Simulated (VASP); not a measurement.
# F2 in VASP: single point with LDA

Aim: the single point of F2 with LDA.

Everything below comes from runs of VASP 6.6.1. Logs are shortened: lines on timing, memory, paths and dates and some standing lists are left out, and cuts for length are marked.

## Step 1: The cell of the first run

The cell holds a molecule in a box, 2 atoms: a = 12.000 Å, b = 12.200 Å, c = 12.400 Å, α = 90.00°, β = 90.00°, γ = 90.00°.

## Step 2: Single point, LDA

Contents of POSCAR:

```
F
1.0
   12.0000000000      0.0000000000      0.0000000000
    0.0000000000     12.2000000000      0.0000000000
    0.0000000000      0.0000000000     12.4000000000
F
2
Direct
    0.5000000000      0.5000000000      0.4441905954
    0.5000000000      0.5000000000      0.5558094046
```

Contents of INCAR.step1:

```
SYSTEM = F
PREC = Accurate ; ENCUT = 520
EDIFF = 1E-6 ; ISMEAR = 0
SIGMA = 0.01 ; LREAL = .False.
LASPH = .True. ; NELM = 120
ALGO = Normal ; ISIF = 2
LWAVE = .False. ; LCHARG = .True.
NBANDS = 14 ; GGA_COMPAT = .False.
NEDOS = 2001 ; LORBIT = 11
NELMDL = -8
```

Contents of INCAR.step2:

```
SYSTEM = F
PREC = Accurate ; ENCUT = 520
EDIFF = 1E-6 ; ISMEAR = 0
SIGMA = 0.01 ; LREAL = .False.
LASPH = .True. ; NELM = 120
ALGO = Normal ; ISIF = 2
LWAVE = .False. ; LCHARG = .False.
LORBIT = 11 ; NEDOS = 2001
ICHARG = 11 ; GGA_COMPAT = .False.
NELMDL = -8
```

Contents of KPOINTS:

```
Automatic mesh
0
Gamma
  1 1 1
  0 0 0
```

Potentials or basis: VASP PAW LDA potentials, release 64 (F).

Command:

```console
$ cat potpaw_LDA.64/F/POTCAR > POTCAR
$ cp INCAR.step1 INCAR
$ mpirun -np 1 vasp_std > vasp.out
$ cp INCAR.step2 INCAR
$ mpirun -np 1 vasp_std > vasp.out
```

OUTCAR:

```text
SYSTEM = F
   PREC = Accurate
   ENCUT = 520
   EDIFF = 1E-6
   ISMEAR = 0
   LREAL = .False.
   LASPH = .True.
   NELM = 120
   ISIF = 2
   LORBIT = 11
   ICHARG = 11
   NELMDL = -8

 ion  position               nearest neighbor table
   1  0.500  0.500  0.444-   2 1.38
   2  0.500  0.500  0.556-   1 1.38

  LATTYP: Found a simple orthorhombic cell.
 ALAT       =    12.0000000000
 B/A-ratio  =     1.0166666667
 C/A-ratio  =     1.0333333333

  Lattice vectors:

 A1 = (  12.0000000000,   0.0000000000,   0.0000000000)
 A2 = (   0.0000000000,  12.2000000000,   0.0000000000)
 A3 = (   0.0000000000,   0.0000000000,  12.4000000000)

Analysis of symmetry for initial positions (statically):
=====================================================================
 Subroutine PRICEL returns:
 Original cell was already a primitive cell.

 Routine SETGRP: Setting up the symmetry group for a
 simple orthorhombic supercell.

 Subroutine GETGRP returns: Found  8 space group operations
 (whereof  8 operations were pure point group operations)
 out of a pool of  8 trial point group operations.

The static configuration has the point symmetry D_2h.

Analysis of symmetry for dynamics (positions and initial velocities):
=====================================================================
 Subroutine PRICEL returns:
 Original cell was already a primitive cell.

 Routine SETGRP: Setting up the symmetry group for a
 simple orthorhombic supercell.

 Subroutine GETGRP returns: Found  8 space group operations
 (whereof  8 operations were pure point group operations)
 out of a pool of  8 trial point group operations.

The dynamic configuration has the point symmetry D_2h.

 Subroutine INISYM returns: Found  8 space group operations
 (whereof  8 operations are pure point group operations),
 and found     1 'primitive' translations

----------------------------------------------------------------------------------------

                                     Primitive cell

  volume of cell :    1815.3600

  direct lattice vectors                    reciprocal lattice vectors
    12.000000000  0.000000000  0.000000000     0.083333333  0.000000000  0.000000000
     0.000000000 12.200000000  0.000000000     0.000000000  0.081967213  0.000000000
     0.000000000  0.000000000 12.400000000     0.000000000  0.000000000  0.080645161

  length of vectors
    12.000000000 12.200000000 12.400000000     0.083333333  0.081967213  0.080645161

[... 62 lines left out ...]
   ISIF   =      2    stress and relaxation
   ISYM   =      2    0-nonsym 1-usesym 2-fastsym
   POTIM  = 0.5000    time-step for ionic-motion
   TEBEG  =    0.0;   TEEND  =   0.0 temperature during run
   PSTRESS=    0.0 pullay stress
   NELECT =      14.0000    total number of electrons
   NUPDOWN=      -1.0000    fix difference up-down
   EMIN   =  10.00;   EMAX   =-10.00  energy-range for DOS
   EFERMI =   0.00;   METHOD = LEGACY
   ISMEAR =     0;   SIGMA  =   0.01  broadening in eV -4-tet -1-fermi 0-gaus
   EFERMI_NEDOS =   21; number of points for ismear=-14 and -15
   IALGO  =     38    algorithm
   IMIX   =      4    mixing-type and parameters
     AMIX     =   0.40;   BMIX     =  1.00
     AMIX_MAG =   1.60;   BMIX_MAG =  1.00
  volume/ion in A,a.u.               =     907.68      6125.33
  Fermi-wavevector in a.u.,A,eV,Ry     =   0.323442  0.611217  1.423371  0.104615
  Thomas-Fermi vector in A             =   1.212697
   LORBIT       =     11    0 simple, 1 ext, 2 COOP (PROOUT), +10 PAW based schemes
   GGA     = CA    functional components
   LHFCALC =     F    Hartree Fock is set to
   AEXX    =    0.0000 exact exchange contribution
   IVDW    =     0    specifies the selected vdW correction
   LEPSILON=     F    determine dielectric tensor
   LRPA    =     F    only Hartree local field effects (RPA)
 non-spin polarized calculation
 Gauss-broadening in eV      SIGMA  =   0.01
  energy-cutoff  :      520.00
  volume of cell :     1815.36
 maximum number of plane-waves:     48907
 NGX is ok and might be reduce to    90

 number of electron      13.9999993 magnetization

 Free energy of the ion-electron system (eV)
  ---------------------------------------------------
  ext. energy  EPLUGINS =         0.00000000
  ---------------------------------------------------
  free energy    TOTEN  =        -4.09940665 eV

  energy without entropy =       -4.09940665  energy(sigma->0) =       -4.09940665

 E-fermi :  -9.3900     XC(G=0):  -0.2900

 val. band max:       -9.4400321007   @ k =   0.0000   0.0000   0.0000
 cond. band min:      -5.7381762208   @ k =   0.0000   0.0000   0.0000
 fundamental gap:      3.7018558799
 Fermi energy:        -9.3900426723

 k-point     1 :       0.0000    0.0000    0.0000
  band No.  band energies     occupation
      1     -34.3189      2.00000
      2     -27.2067      2.00000
      3     -15.7751      2.00000
      4     -13.1570      2.00000
      5     -13.1570      2.00000
      6      -9.4401      2.00000
      7      -9.4400      2.00000
      8      -5.7382      0.00000
      9      -0.1896      0.00000
     10       0.6611      0.00000
     11       0.8383      0.00000

------------------------ aborting loop because EDIFF is reached ----------------------------------------

  FORCE on cell =-STRESS in cart. coord.  units (eV):
  Direction    XX          YY          ZZ          XY          YZ          ZX
  --------------------------------------------------------------------------------------
  -------------------------------------------------------------------------------------
  Total       -0.1072994     -0.1052731      0.7422496      0.0000000      0.0000000      0.0000000
  in kB       -0.0946990     -0.0929106      0.6550852      0.0000000      0.0000000      0.0000000
  external PRESSURE =       0.1558252 kB  Pullay stress =       0.0000000 kB

 VOLUME and BASIS-vectors are now :
 -----------------------------------------------------------------------------
  energy-cutoff  :      520.00
  volume of cell :     1815.36
      direct lattice vectors                 reciprocal lattice vectors
    12.000000000  0.000000000  0.000000000     0.083333333  0.000000000  0.000000000
     0.000000000 12.200000000  0.000000000     0.000000000  0.081967213  0.000000000
     0.000000000  0.000000000 12.400000000     0.000000000  0.000000000  0.080645161

 POSITION                                       TOTAL-FORCE (eV/Angst)
 -----------------------------------------------------------------------------------
      6.00000      6.10000      5.50796         0.000000     -0.000000     -0.603330
      6.00000      6.10000      6.89204         0.000000      0.000000      0.603330
 -----------------------------------------------------------------------------------
    total drift:                                0.000000     -0.000000      0.000000

  FREE ENERGIE OF THE ION-ELECTRON SYSTEM (eV)
  ---------------------------------------------------
  free  energy   TOTEN  =        -4.0994066475 eV

  energy  without entropy=       -4.0994066475  energy(sigma->0) =       -4.09940665

 total charge

# of ion       s       p       d       tot
------------------------------------------
    1        1.756   4.128   0.000   5.884
    2        1.756   4.128   0.000   5.884
--------------------------------------------------
tot          3.512   8.257   0.000  11.769
```

OUTCAR.step1:

```text
SYSTEM = F
   PREC = Accurate
   ENCUT = 520
   EDIFF = 1E-6
   ISMEAR = 0
   LREAL = .False.
   LASPH = .True.
   NELM = 120
   ISIF = 2
   LORBIT = 11
[... 216 lines left out ...]
    total drift:                                0.000000      0.000000      0.000000

  FREE ENERGIE OF THE ION-ELECTRON SYSTEM (eV)
  ---------------------------------------------------
  free  energy   TOTEN  =        -4.0994061801 eV

  energy  without entropy=       -4.0994061801  energy(sigma->0) =       -4.09940618

 total charge

# of ion       s       p       d       tot
------------------------------------------
    1        1.756   4.128   0.000   5.884
    2        1.756   4.128   0.000   5.884
--------------------------------------------------
tot          3.512   8.257   0.000  11.769
```

Run time: 78 s. Hardware: 1 thread of Intel Xeon 8481C, shared host; peak memory 0.84 GiB.

What came out:

```
Valence electrons inside the program's atomic spheres : F 5.88
```

Levels at points of the mesh, in eV from the valence-band top:
```csv
k point,band 5,band 6,band 7,band 8,band 9,band 10
"(0.00, 0.00, 0.00)",-3.72,0.00,0.00,3.70,9.25,10.10
```
